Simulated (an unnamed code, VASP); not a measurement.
**Ta2Bi2O: VASP beside the unnamed code**

```xyz
5
Lattice="-2.0632 2.0632 7.4774 2.0632 -2.0632 7.4774 2.0632 2.0632 -7.4774" Properties=species:S:1:pos:R:3 pbc="T T T"
Ta    0.0000    2.0632    0.0000
Ta    2.0632    0.0000    0.0000
Bi    0.0000    0.0000   12.6888
Bi    0.0000    0.0000    2.2661
O     0.0000    0.0000    7.4774
```

Alike in both runs: functional PBE; k mesh 4 × 4 × 4; occupations gaussian, width 0.15 eV; no spin polarisation.

The unnamed code relaxed the structure, and its values are those at the end. VASP's run is a single point on that final structure, the one shown.

```csv
,VASP,unnamed code
version,VASP 6.6.1,unnamed code
potentials or method,"VASP PAW PBE potentials, release 64 (Ta_pv, Bi_d, O)","scalar-relativistic, plane waves, PAW"
plane-wave cutoff (eV),520,420
valence electrons in the cell,58,62
```

|  | VASP | unnamed code | unnamed code less VASP |
| --- | --- | --- | --- |
| gap on the k mesh at the Fermi level (eV) | none | none | - |
| pressure (GPa) | -0.1 | -0.1 | -0.08 |
| rms of the force components (eV/Å) | 0.010 | 0.007 | -0.0030 |

A gap of «none» marks a metal or a gap that the smearing closes. VASP's potentials hold 58 valence electrons a cell and the unnamed code's 62, so a difference there can come from the potentials and not from the codes.

The k mesh is coarse, so the values compare programs but aren't converged. Neither program's run includes spin-orbit coupling.

Time and hardware:

|  | VASP | unnamed code |
| --- | --- | --- |
| wall time | not given | 30 s |
| run on | 1 core | 1 thread |
| processor | Intel Xeon Platinum 8488C (Sapphire Rapids) | Intel Xeon at 2.7 GHz |
| launch command | `mpirun -np 1 vasp_std > vasp.out` | `dft run input.yaml --threads 1 --pin off --max-ram 2560MiB --backend cpu --events-out ev --progress --plain --runs-dir out` |

Each time is that of a single run on a host shared with other jobs, which can slow it. The unnamed code's time covers its whole relaxation, of 9 steps. The unnamed code was a development build.
